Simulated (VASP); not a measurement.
# NbP (I4_1md) in VASP: single point with PBE

Aim: the single point of NbP with PBE.

Program: VASP 6.6.1. These are calculated values, not measurements. Logs are shortened: lines on timing, memory, paths and dates and some standing lists are left out, and cuts for length are marked.

## Step 1: The cell of the first run

Symmetry: I4_1md, No. 109, tetragonal system. The conventional cell has a = 3.213 Å, b = 3.213 Å, c = 10.971 Å, α = 90.00°, β = 90.00°, γ = 90.00°. Nb (site symmetry 2mm) has 6 P at 2.44 to 2.45 Å and 8 Nb at 3.18 to 3.21 Å within 3.3 Å. P (site symmetry 2mm) has 6 Nb at 2.44 to 2.45 Å and 8 P at 3.18 to 3.21 Å within 3.3 Å.

## Step 2: Single point, PBE (strain -0.040 along x and y, -0.040 along z)

The input, INCAR:

```
SYSTEM = NbP
PREC = Accurate
ENCUT = 520
EDIFF = 1E-6
ISMEAR = 0
SIGMA = 0.15
LREAL = .False.
LASPH = .True.
NELM = 80
ALGO = Normal
ISIF = 2
LWAVE = .False.
LCHARG = .False.
GGA = PE
NBANDS = 26
```

The input, KPOINTS:

```
Automatic mesh
0
Gamma
  20 20 20
  0 0 0
```

The input, POSCAR:

```
NbP
1.0
   -1.6065824859      1.6065824859      5.4854229416
    1.6065824859     -1.6065824859      5.4854229416
    1.6065824859      1.6065824859     -5.4854229416
Nb P
2 2
Direct
    0.7500346828      0.7500346828      0.0000000000
    0.5000346828      0.0000346828      0.5000000000
    0.3325938922      0.3325938922      0.0000000000
    0.0825938922      0.5825938922      0.5000000000
```

Potentials or basis: VASP PAW PBE potentials, release 64 (Nb_sv, P).

Launch:

```
> cat potpaw_PBE.64/Nb_sv/POTCAR potpaw_PBE.64/P/POTCAR > POTCAR
> mpirun -np 1 vasp_std > vasp.out
```

OUTCAR:

```text
SYSTEM = NbP
   PREC = Accurate
   ENCUT = 520
   EDIFF = 1E-6
   ISMEAR = 0
   LREAL = .False.
   LASPH = .True.
   NELM = 80
   ISIF = 2
   GGA = PE

 ion  position               nearest neighbor table
   1  0.750  0.750  0.000-   4 2.44   4 2.44   3 2.45   3 2.45   3 2.45   3 2.45
   2  0.500  0.000  0.500-   3 2.44   3 2.44   4 2.45   4 2.45   4 2.45   4 2.45
   3  0.333  0.333  0.000-   2 2.44   2 2.44   1 2.45   1 2.45   1 2.45   1 2.45
   4  0.083  0.583  0.500-   1 2.44   1 2.44   2 2.45   2 2.45   2 2.45   2 2.45

  LATTYP: Found a body centered tetragonal cell.
 ALAT       =     3.2131649718
 C/A-ratio  =     3.4143425499

  Lattice vectors:

 A1 = (  -1.6065824859,   1.6065824859,   5.4854229416)
 A2 = (   1.6065824859,  -1.6065824859,   5.4854229416)
 A3 = (   1.6065824859,   1.6065824859,  -5.4854229416)

Analysis of symmetry for initial positions (statically):
=====================================================================
 Subroutine PRICEL returns:
 Original cell was already a primitive cell.

 Routine SETGRP: Setting up the symmetry group for a
 body centered tetragonal supercell.

 Subroutine GETGRP returns: Found  8 space group operations
 (whereof  4 operations were pure point group operations)
 out of a pool of 16 trial point group operations.

The static configuration has the point symmetry C_2v.
 The point group associated with its full space group is C_4v.

Analysis of symmetry for dynamics (positions and initial velocities):
=====================================================================
 Subroutine PRICEL returns:
 Original cell was already a primitive cell.

 Routine SETGRP: Setting up the symmetry group for a
 body centered tetragonal supercell.

 Subroutine GETGRP returns: Found  8 space group operations
 (whereof  4 operations were pure point group operations)
 out of a pool of 16 trial point group operations.

The dynamic configuration has the point symmetry C_2v.
 The point group associated with its full space group is C_4v.

 Subroutine INISYM returns: Found  8 space group operations
 (whereof  4 operations are pure point group operations),
 and found     1 'primitive' translations

----------------------------------------------------------------------------------------

                                     Primitive cell
[... 93 lines left out ...]
   ENCUT  =  520.0 eV  38.22 Ry    6.18 a.u.  11.04 11.04 11.04*2*pi/ulx,y,z
   NELM   =     80;   NELMIN=  2; NELMDL= -5     # of ELM steps
   EDIFF  = 0.1E-05   stopping-criterion for ELM
   LREAL  =      F    real-space projection
   EDIFFG = 0.1E-04   stopping-criterion for IOM
   NSW    =      0    number of steps for IOM
   IBRION =     -1    ionic relax: 0-MD 1-quasi-New 2-CG
   NFREE  =      0    steps in history (QN), initial steepest desc. (CG)
   ISIF   =      2    stress and relaxation
   ISYM   =      2    0-nonsym 1-usesym 2-fastsym
   POTIM  = 0.5000    time-step for ionic-motion
   TEBEG  =    0.0;   TEEND  =   0.0 temperature during run
   PSTRESS=    0.0 pullay stress
   NELECT =      36.0000    total number of electrons
   NUPDOWN=      -1.0000    fix difference up-down
   EMIN   =  10.00;   EMAX   =-10.00  energy-range for DOS
   EFERMI =   0.00;   METHOD = LEGACY
   ISMEAR =     0;   SIGMA  =   0.15  broadening in eV -4-tet -1-fermi 0-gaus
   EFERMI_NEDOS =   21; number of points for ismear=-14 and -15
   IALGO  =     38    algorithm
   IMIX   =      4    mixing-type and parameters
     AMIX     =   0.40;   BMIX     =  1.00
     AMIX_MAG =   1.60;   BMIX_MAG =  1.00
  volume/ion in A,a.u.               =      14.16        95.55
  Fermi-wavevector in a.u.,A,eV,Ry     =   1.407614  2.660005 26.958277  1.981377
  Thomas-Fermi vector in A             =   2.529855
   LORBIT       =      0    0 simple, 1 ext, 2 COOP (PROOUT), +10 PAW based schemes
   GGA     = PE    functional components
   LHFCALC =     F    Hartree Fock is set to
   AEXX    =    0.0000 exact exchange contribution
   IVDW    =     0    specifies the selected vdW correction
   LEPSILON=     F    determine dielectric tensor
   LRPA    =     F    only Hartree local field effects (RPA)
 non-spin polarized calculation
 Gauss-broadening in eV      SIGMA  =   0.15
  energy-cutoff  :      520.00
  volume of cell :       56.63
 maximum number of plane-waves:      1545
 NGX is ok and might be reduce to    48

 number of electron      36.0000000 magnetization

 Free energy of the ion-electron system (eV)
  ---------------------------------------------------
  ext. energy  EPLUGINS =         0.00000000
  ---------------------------------------------------
  free energy    TOTEN  =       -34.71766604 eV

  energy without entropy =      -34.71292678  energy(sigma->0) =      -34.71529641

 E-fermi :  12.3491     XC(G=0): -12.6288

 val. band max:       12.3424267327   @ k =  -0.0500  -0.4000   0.0500
 cond. band min:      12.3570958420   @ k =  -0.0500   0.5000   0.0500
 fundamental gap:      0.0146691092
 Fermi energy:        12.3491238882

 k-point     1 :       0.0000    0.0000    0.0000
  band No.  band energies     occupation
      1     -42.2354      2.00000
      2     -42.1664      2.00000
      3     -18.7174      2.00000
      4     -18.3283      2.00000
      5     -18.3283      2.00000
      6     -18.1519      2.00000
[... 685 lines left out ...]
     25      17.8429      0.00000
     26      19.7677      0.00000

 [... further k-points ...]

------------------------ aborting loop because EDIFF is reached ----------------------------------------

  FORCE on cell =-STRESS in cart. coord.  units (eV):
  Direction    XX          YY          ZZ          XY          YZ          ZX
  --------------------------------------------------------------------------------------
  -------------------------------------------------------------------------------------
  Total       10.9925810     10.9925810      9.3564433      0.0000000      0.0000000      0.0000000
  in kB      310.9811694    310.9811694    264.6946761      0.0000000      0.0000000      0.0000000
  external PRESSURE =     295.5523383 kB  Pullay stress =       0.0000000 kB

 VOLUME and BASIS-vectors are now :
 -----------------------------------------------------------------------------
  energy-cutoff  :      520.00
  volume of cell :       56.63
      direct lattice vectors                 reciprocal lattice vectors
    -1.606582486  1.606582486  5.485422942     0.000000000  0.311219626  0.091150674
     1.606582486 -1.606582486  5.485422942     0.311219626  0.000000000  0.091150674
     1.606582486  1.606582486 -5.485422942     0.311219626  0.311219626  0.000000000

 POSITION                                       TOTAL-FORCE (eV/Angst)
 -----------------------------------------------------------------------------------
      0.00000      0.00000      8.22851        -0.000000      0.000000      0.057068
      0.00000      1.60658      0.00038         0.000000     -0.000000      0.057068
      0.00000      0.00000      3.64884         0.000000      0.000000     -0.057068
      1.60658      0.00000      0.90612         0.000000      0.000000     -0.057068
 -----------------------------------------------------------------------------------
    total drift:                               -0.000000     -0.000000      0.000238

  FREE ENERGIE OF THE ION-ELECTRON SYSTEM (eV)
  ---------------------------------------------------
  free  energy   TOTEN  =       -34.7176660365 eV

  energy  without entropy=      -34.7129267817  energy(sigma->0) =      -34.71529641
```

stdout:

```text
POSCAR found type information on POSCAR NbP
 POSCAR found :  2 types and       4 ions
 scaLAPACK will be used
 LDA part: xc-table for (Slater+PW92), standard interpolation
 POSCAR, INCAR and KPOINTS ok, starting setup
 FFT: planning ... GRIDC
 FFT: planning ... GRID_SOFT
 FFT: planning ... GRID
 WAVECAR not read
 entering main loop
```

Wall time 46 min (1 thread of Intel Xeon 8259CL, shared host); peak memory 0.93 GiB.

What came out:

| Quantity | Value |
| --- | --- |
| Free energy | -34.7177 eV |
| Pressure | 29.6 GPa |
| Largest force | 0.057 eV/Å |
| Band gap on the k mesh | zero (bands 18 and 19 overlap by 0.19 eV) |

Forces in eV/Å, atoms in the order of the input:
```
Nb   0.000  0.000  0.057
Nb   0.000  0.000  0.057
P    0.000  0.000 -0.057
P    0.000  0.000 -0.057
```

Caveat: the cell differs from its parent crystal (strain -0.040 along x and y, -0.040 along z); the cell stands under pressure.
